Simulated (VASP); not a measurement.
Write the native input for VASP 6.6.1 that does the following.

```
Task                   : single point
Functional             : LDA
Potentials or basis    : VASP PAW LDA potentials, release 64 (Pb_d, S)
Cutoff                 : 500 eV
k mesh                 : 10 × 10 × 10
Occupations            : gaussian, width 0.02 eV
Spin                   : no spin polarisation
Dipole correction      : no
Further INCAR settings : ALGO = Normal; EDIFF = 1e-06; NBANDS = 17
```

The structure of PbS lies in POSCAR:

```
PbS
1.0
    0.0000000000      2.9230551016      2.9230551016
    2.9230551016      0.0000000000      2.9230551016
    2.9230551016      2.9230551016      0.0000000000
Pb S
1 1
Direct
    0.0000000000      0.0000000000      0.0000000000
    0.5000000000      0.5000000000      0.5000000000
```

The input as run:

INCAR

```
PREC = Accurate
ENCUT = 500
EDIFF = 1E-6
ISMEAR = 0
SIGMA = 0.02
LREAL = False
LASPH = True
NELM = 120
ALGO = Normal
ISIF = 2
LWAVE = False
LCHARG = False
GGA = CA
NBANDS = 17
GGA_COMPAT = False
```

KPOINTS

```
Automatic mesh
0
Gamma
  10 10 10
```

Potentials or basis: VASP PAW LDA potentials, release 64 (Pb_d, S).

Run with:

```sh
$ cat potpaw_LDA.64/Pb_d/POTCAR potpaw_LDA.64/S/POTCAR > POTCAR
$ mpirun -np 1 vasp_std > vasp.out
```

Results of the run:

The pressure is 0.0 GPa and the band gap on the k mesh is 0.04 eV.

Caveat: spin-orbit coupling is left out, which moves the levels of the heavy elements.

Run time: 37 s on 1 thread of Intel Xeon 8481C, with other jobs on the host, peak memory 0.17 GiB.
